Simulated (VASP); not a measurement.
# MgAl35N36 (a cell with a defect) in VASP: notebook

The runs below take MgAl35N36 (a cell with a defect) through single point, with PBE.

Everything below comes from runs of VASP 6.6.1. Logs are shortened: lines on timing, memory, paths and dates and some standing lists are left out, and cuts for length are marked.

## 1. The cell of the first run

The cell holds a defect, 72 atoms: a = 9.389 Å, b = 9.389 Å, c = 10.035 Å, α = 90.00°, β = 90.00°, γ = 120.00°.

## 2. Single point, PBE, collinear spin

Contents of INCAR:

```
PREC = Accurate ; ENCUT = 520
EDIFF = 1E-6 ; ISMEAR = -1
SIGMA = 0.01 ; LREAL = Auto
LASPH = True ; NELM = 150
ALGO = Normal ; ISIF = 2
LWAVE = False ; LCHARG = True
ISPIN = 2 ; MAGMOM = 0 0 0 0 0 0 0 0 0 0 0 0 0 0 0 0 0 0 0 0 0 0 0 0 0 0 0 0 0 0 0 0 0 0 0 0.01 0.01 0 0 0.04 0.01 0.04 0 0.01 0 0 0 0.03 0.01 0 0 0.12 0.01 0.04 0.2 0.08 0.02 0.04 0.01 0.01 0 0 0 0.03 0.02 0 0.01 0.01 0.02 0.01 0.01 0.01
LORBIT = 11 ; NUPDOWN = 1.0
GGA = PE ; LELF = True
LVHAR = True ; NBANDS = 190
LUSENCCL = False
```

Contents of KPOINTS:

```
Automatic mesh
0
Gamma
  1 1 1
  0.25 0.25 0.25
```

Contents of POSCAR:

```
MgAl35N36
1.0
    9.3892708692      0.0000000883      0.0000000000
   -4.6946355111      8.1313470516      0.0000000000
    0.0000000000      0.0000000000     10.0348065900
Al N Mg
35 36 1
Direct
    0.2220787454      0.1116306282      0.2498795203
    0.1099083544      0.2228504209      0.4991935247
    0.2221363621      0.1115541672      0.7495724095
    0.1105730132      0.2216258913      0.9996562845
    0.2196598320      0.4436533078      0.2501346169
    0.1103084816      0.5554495631      0.4993346305
    0.2200274008      0.4437398712      0.7502323363
    0.1106131202      0.5566823951      0.9995236217
    0.2219927935      0.7781954763      0.2498366165
    0.1110992580      0.8897168940      0.4995112890
    0.2222251734      0.7784272236      0.7494402895
    0.1111626035      0.8895128862      0.9999037789
    0.5555275544      0.1113550982      0.2500718483
    0.4445062329      0.2213494990      0.5002334989
    0.5560357038      0.1117001007      0.7496951994
    0.4437937134      0.2213419669      0.9996609539
    0.5560444539      0.4436941407      0.2490320438
    0.5570720336      0.4436385942      0.7511991483
    0.4443730621      0.5558811613      0.9998587622
    0.5561698998      0.7796781300      0.2496960539
    0.4447573411      0.8904134938      0.4996136208
    0.5571346696      0.7807274933      0.7508453064
    0.4438973744      0.8898388371      0.9996875245
    0.8889579685      0.1116364820      0.2503351800
    0.7780945029      0.2228267900      0.4991150688
    0.8891145622      0.1119863614      0.7495197283
    0.7778330326      0.2227129319      1.0000399660
    0.8887868314      0.4448801178      0.2499672154
    0.7792281743      0.5563592554      0.5001242118
    0.8890839607      0.4447674994      0.7496328920
    0.7788588587      0.5565631157      0.9997659720
    0.8889154345      0.7783910855      0.2499679920
    0.7785574738      0.8914241396      0.4995981981
    0.8892491852      0.7786044670      0.7496316018
    0.7788563080      0.8901433666      0.9997372413
    0.2221279575      0.1119206204      0.4405753237
    0.1107197764      0.2213842731      0.1892034695
    0.2218877475      0.1114701096      0.9399038786
    0.1111713940      0.2223013823      0.6906483383
    0.2071782935      0.4377517243      0.4368754096
    0.1107943901      0.5565275546      0.1892072944
    0.2213422961      0.4447778411      0.9417380665
    0.1112772502      0.5561458309      0.6906719046
    0.2218879665      0.7786997583      0.4406032452
    0.1112188524      0.8892502348      0.1903457217
    0.2219721298      0.7787481745      0.9399339979
    0.1114195545      0.8893396957      0.6901574556
    0.5554247953      0.1118144129      0.4403301930
    0.4438731021      0.2212471325      0.1894068471
    0.5557296201      0.1118744205      0.9400646711
    0.4446694583      0.2221655414      0.6910330397
    0.5638052539      0.4368749059      0.4370393555
    0.4442523646      0.5554869742      0.1917665765
    0.5559456246      0.4445456313      0.9424319360
    0.4455617267      0.5560344812      0.7055204262
    0.5632741448      0.7942474327      0.4371644286
    0.4439388650      0.8893832023      0.1895760393
    0.5558060018      0.7792146700      0.9423557287
    0.4447684650      0.8894834509      0.6908287413
    0.8889527689      0.1120326968      0.4403136655
    0.7778762525      0.2224789542      0.1904497639
    0.8885822337      0.1119660636      0.9399069488
    0.7781021588      0.2227036066      0.6900059075
    0.8887965856      0.4454172122      0.4401524121
    0.7789239604      0.5565081716      0.1896715469
    0.8886695118      0.4448606656      0.9400380361
    0.7786396184      0.5561328036      0.6910289384
    0.8887681118      0.7787792941      0.4406815318
    0.7787194446      0.8894589305      0.1896421626
    0.8890148009      0.7786348273      0.9401800570
    0.7785900497      0.8897213810      0.6909481554
    0.4437820728      0.5561079169      0.4959431795
```

Potentials or basis: VASP PAW PBE potentials, release 64 (Al, N, Mg).

On the command line:

```bash
$ cat potpaw_PBE.64/Al/POTCAR potpaw_PBE.64/N/POTCAR potpaw_PBE.64/Mg/POTCAR > POTCAR
$ mpirun -np 1 vasp_std > vasp.out
```

OUTCAR:

```text
PREC = Accurate
   ENCUT = 520
   EDIFF = 1E-6
   ISMEAR = -1
   LREAL = Auto
   LASPH = True
   NELM = 150
   ISIF = 2
   ISPIN = 2
   LORBIT = 11
   NUPDOWN = 1.0
   GGA = PE

 ion  position               nearest neighbor table
   1  0.222  0.112  0.250-  37 1.90  49 1.90  45 1.90  36 1.91  10 3.09   4 3.09  12 3.09  16 3.09
                             2 3.09  14 3.10  17 3.13  24 3.13  32 3.13   5 3.13   9 3.13  13 3.13
   2  0.110  0.223  0.499-  40 1.86  60 1.89  36 1.91  39 1.92  24 3.08   5 3.08  26 3.09   1 3.09
                             7 3.09   3 3.10  33 3.11  25 3.12   6 3.12  72 3.13  10 3.13  14 3.15
   3  0.222  0.112  0.750-  39 1.90  51 1.90  47 1.90  38 1.91  14 3.09   4 3.09  16 3.09  10 3.09
                            12 3.09   2 3.10  34 3.13  11 3.13  26 3.13   7 3.13  18 3.13  15 3.13
   4  0.111  0.222  1.000-  38 1.90  37 1.90  62 1.90  42 1.91   7 3.09  26 3.09   3 3.09   1 3.09
                            24 3.09   5 3.09  35 3.11  12 3.12  27 3.13  16 3.13  19 3.14   8 3.15
   5  0.220  0.444  0.250-  40 1.88  41 1.90  37 1.91  53 1.92  72 3.07   2 3.08   6 3.08   4 3.09
                             8 3.10  19 3.11  24 3.11  28 3.11   1 3.13   9 3.13  20 3.16  17 3.16
   6  0.110  0.555  0.499-  40 1.86  64 1.90  44 1.91  43 1.92   5 3.08  28 3.08  30 3.09   9 3.09
                             7 3.10  11 3.10  29 3.11   2 3.12  25 3.12  72 3.13  10 3.13  21 3.14
   7  0.220  0.444  0.750-  55 1.89  43 1.90  39 1.90  42 1.92   4 3.09   8 3.09   2 3.09   6 3.10
                            19 3.10  26 3.11  30 3.11   3 3.13  11 3.13  72 3.13  22 3.16  18 3.17
   8  0.111  0.557  1.000-  66 1.90  42 1.90  46 1.90  41 1.90   7 3.09  30 3.09  11 3.09   9 3.09
                            28 3.09   5 3.10  31 3.11  12 3.12  23 3.13  27 3.13  19 3.14   4 3.15
   9  0.222  0.778  0.250-  45 1.90  41 1.90  57 1.90  44 1.91  10 3.09   6 3.09  12 3.09   8 3.09
[... 87 lines left out ...]
  70  0.889  0.779  0.940-  35 1.90  31 1.90  12 1.90  34 1.91
  71  0.779  0.890  0.691-  34 1.90  22 1.90  26 1.90  33 1.92
  72  0.444  0.556  0.496-  40 2.01  56 2.02  52 2.03  55 2.10   5 3.07  20 3.07  17 3.08   6 3.13
                             2 3.13   7 3.13  21 3.13  22 3.14  33 3.15  14 3.15  29 3.15  18 3.15

  LATTYP: Found a hexagonal cell.
 ALAT       =     9.3892708692
 C/A-ratio  =     1.0687524867

  Lattice vectors:

 A1 = (   9.3892708692,   0.0000000883,   0.0000000000)
 A2 = (  -4.6946355111,   8.1313470516,   0.0000000000)
 A3 = (   0.0000000000,   0.0000000000,  10.0348065900)

Analysis of symmetry for initial positions (statically):
=====================================================================
 Subroutine PRICEL returns:
 Original cell was already a primitive cell.

 Routine SETGRP: Setting up the symmetry group for a
 hexagonal supercell.

 Subroutine GETGRP returns: Found  1 space group operations
 (whereof  1 operations were pure point group operations)
 out of a pool of 24 trial point group operations.

The static configuration has the point symmetry C_1 .

Analysis of symmetry for dynamics (positions and initial velocities):
=====================================================================
 Subroutine PRICEL returns:
 Original cell was already a primitive cell.

 Routine SETGRP: Setting up the symmetry group for a
 hexagonal supercell.

 Subroutine GETGRP returns: Found  1 space group operations
 (whereof  1 operations were pure point group operations)
 out of a pool of 24 trial point group operations.

The dynamic configuration has the point symmetry C_1 .

Analysis of structural, dynamic, and magnetic symmetry:
=====================================================================
 Subroutine PRICEL returns:
 Original cell was already a primitive cell.

 Routine SETGRP: Setting up the symmetry group for a
 hexagonal supercell.

 Subroutine GETGRP returns: Found  1 space group operations
 (whereof  1 operations were pure point group operations)
 out of a pool of 24 trial point group operations.

[... 36 lines left out ...]
  ---------------------------------------------------
  free energy    TOTEN  =      -531.47652096 eV

  energy without entropy =     -531.46959069  energy(sigma->0) =     -531.47305582

 E-fermi :   5.8290     XC(G=0): -10.8206

 val. band max:        5.8101183738   @ k =  -0.2500   0.5000   0.2500
 cond. band min:       5.8453772011   @ k =  -0.2500   0.5000   0.2500
 fundamental gap:      0.0352588273
 Fermi energy:         5.9665087223

 spin component 1

 k-point     1 :       0.2500    0.2500    0.2500
  band No.  band energies     occupation
      1      -8.9133      1.00000
      2      -8.6115      1.00000
      3      -8.5880      1.00000
      4      -8.4611      1.00000
      5      -8.2040      1.00000
      6      -8.1402      1.00000
[... 937 lines left out ...]
    154      11.8505      0.00000
    155      11.8868      0.00000
 Fermi energy:         5.8289913154

 spin component 2

 k-point     1 :       0.2500    0.2500    0.2500
  band No.  band energies     occupation
      1      -8.8926      1.00000
      2      -8.5969      1.00000
      3      -8.5526      1.00000
      4      -8.4398      1.00000
      5      -8.1875      1.00000
      6      -8.1018      1.00000
[... 937 lines left out ...]
    154      11.8623      0.00000
    155      11.8967      0.00000
 [bands above 155 left out]

------------------------ aborting loop because EDIFF is reached ----------------------------------------

  FORCE on cell =-STRESS in cart. coord.  units (eV):
  Direction    XX          YY          ZZ          XY          YZ          ZX
  --------------------------------------------------------------------------------------
  -------------------------------------------------------------------------------------
  Total        5.6927959      4.8388334      4.8684727     -0.6190862      0.0679405      0.3866866
  in kB       11.9050938     10.1192395     10.1812229     -1.2946677      0.1420810      0.8086607
  external PRESSURE =      10.7351854 kB  Pullay stress =       0.0000000 kB

 VOLUME and BASIS-vectors are now :
 -----------------------------------------------------------------------------
  energy-cutoff  :      520.00
  volume of cell :      766.13
      direct lattice vectors                 reciprocal lattice vectors
     9.389270869  0.000000088  0.000000000     0.106504542  0.061490427 -0.000000000
    -4.694635511  8.131347052  0.000000000    -0.000000001  0.122980853  0.000000000
     0.000000000  0.000000000 10.034806590     0.000000000 -0.000000000  0.099653141

 POSITION                                       TOTAL-FORCE (eV/Angst)
 -----------------------------------------------------------------------------------
      1.56109      0.90771      2.50749         0.045128     -0.024879     -0.000058
     -0.01424      1.81207      5.00931         0.026494     -0.032014      0.042131
      1.56199      0.90709      7.52181         0.034518     -0.021735     -0.011144
     -0.00225      1.80212     10.03136        -0.040663      0.026267     -0.023069
     -0.02034      3.60750      2.51005         0.060697      0.013415     -0.073072
     -1.57192      4.51655      5.01073        -0.082949      0.028502      0.014532
[... 64 lines left out ...]
      3.13348      7.23463      6.93353        -0.042248      0.030690     -0.020242
      1.55607      4.52191      4.97669         0.072059      0.014125      0.003016
 -----------------------------------------------------------------------------------
    total drift:                                0.002776      0.006523      0.036252

  FREE ENERGIE OF THE ION-ELECTRON SYSTEM (eV)
  ---------------------------------------------------
  free  energy   TOTEN  =      -531.4765209589 eV

  energy  without entropy=     -531.4695906852  energy(sigma->0) =     -531.47305582

 total charge

# of ion       s       p       d       tot
------------------------------------------
    1        0.368   0.431   0.000   0.799
    2        0.370   0.439   0.000   0.810
    3        0.368   0.432   0.000   0.800
    4        0.368   0.433   0.000   0.801
    5        0.368   0.433   0.000   0.801
    6        0.370   0.439   0.000   0.809
[... 64 lines left out ...]
   71        1.224   2.622   0.000   3.846
   72        0.192   0.204   0.072   0.469
--------------------------------------------------
tot         57.202 109.641   0.072 166.915

 magnetization (x)

# of ion       s       p       d       tot
------------------------------------------
    1       -0.000  -0.000   0.000  -0.000
    2       -0.000   0.000   0.000  -0.000
    3       -0.000   0.000   0.000   0.000
    4       -0.000   0.000   0.000   0.000
    5       -0.000   0.001   0.000   0.000
    6       -0.000   0.000   0.000  -0.000
[... 64 lines left out ...]
   71        0.000   0.004   0.000   0.005
   72       -0.002   0.010   0.005   0.013
--------------------------------------------------
tot          0.005   0.698   0.005   0.708
```

It took 14 min on 1 × NVIDIA H100 80GB with 1 thread of AMD EPYC 7R13 (Zen 3), shared host; peak memory 2.4 GiB.

Results:

| Item | Value |
| --- | --- |
| Free energy | -531.4765 eV |
| Pressure | 1.1 GPa |
| Largest force | 0.096 eV/Å |
| Net moment | 1.00 μB per cell |
| Site moments | Al -0.00, +0.00 (each value once); N +0.01, +0.00, +0.05, +0.04, +0.03, +0.09, +0.17, +0.07, +0.02 (each value once); Mg +0.01 μB |
| Valence electrons inside the program's atomic spheres | Al 0.80, 0.81, 0.79 (each value once); N 3.84, 3.85, 3.83, 3.81, 3.86 (each value once); Mg 0.47 |

Forces on the atoms (eV/Å):
```
Al   0.045 -0.025  0.000
Al   0.026 -0.032  0.042
Al   0.035 -0.022 -0.011
Al  -0.041  0.026 -0.023
Al   0.061  0.013 -0.073
Al  -0.083  0.029  0.015
Al   0.041  0.009  0.028
Al  -0.012  0.011  0.000
Al   0.037 -0.008  0.002
Al  -0.028  0.000  0.003
Al   0.039 -0.006  0.004
Al  -0.029  0.000  0.003
Al   0.018 -0.005  0.014
Al  -0.004  0.083 -0.042
Al   0.026 -0.024 -0.003
Al  -0.018  0.027  0.000
Al   0.055  0.007  0.058
Al   0.043 -0.006 -0.028
Al  -0.031  0.018 -0.001
Al   0.030  0.005  0.003
Al  -0.026  0.037  0.018
Al   0.017 -0.001  0.000
Al  -0.029  0.020  0.012
Al   0.001 -0.036 -0.038
Al  -0.075  0.050  0.001
Al   0.007 -0.023  0.010
Al  -0.027  0.021  0.000
Al   0.025 -0.006  0.021
Al  -0.038 -0.052 -0.030
Al   0.021 -0.010 -0.002
Al  -0.006  0.026  0.009
Al   0.020 -0.028  0.000
Al   0.001 -0.049  0.024
Al   0.031 -0.021  0.011
Al  -0.012  0.002  0.016
N    0.002 -0.020  0.003
N   -0.039  0.036  0.035
N    0.036 -0.016  0.010
N   -0.035  0.028 -0.023
N   -0.013 -0.031  0.011
N   -0.032  0.010  0.017
N    0.036 -0.031  0.014
N   -0.030  0.009 -0.009
N    0.047 -0.033 -0.008
N   -0.038  0.026 -0.001
N    0.034 -0.027 -0.003
N   -0.040  0.028 -0.003
N    0.040 -0.036 -0.006
N   -0.042  0.013 -0.001
N    0.043 -0.029 -0.003
N   -0.041  0.014  0.018
N   -0.009 -0.023  0.011
N   -0.058  0.024  0.000
N    0.026 -0.032  0.001
N   -0.081  0.000 -0.006
N    0.032 -0.026 -0.022
N   -0.054  0.019 -0.018
N    0.039 -0.023 -0.021
N   -0.047  0.016  0.005
N    0.038 -0.016 -0.010
N   -0.027  0.017  0.000
N    0.046 -0.015  0.007
N   -0.027  0.016  0.000
N    0.064 -0.023  0.016
N   -0.051  0.020 -0.030
N    0.031 -0.027 -0.006
N   -0.040  0.023  0.015
N    0.036  0.008  0.003
N   -0.033  0.040 -0.009
N    0.034 -0.017 -0.012
N   -0.042  0.031 -0.020
Mg   0.072  0.014  0.003
```

Stress tensor (GPa, compression positive):
```
 1.19 -0.13  0.08
-0.13  1.01  0.01
 0.08  0.01  1.02
```

Caveat: the k points lie up to 0.39 Å⁻¹ apart; the total moment is fixed, so each spin has its own Fermi level and the state may be an excited one.

[end of part 1 of 2]
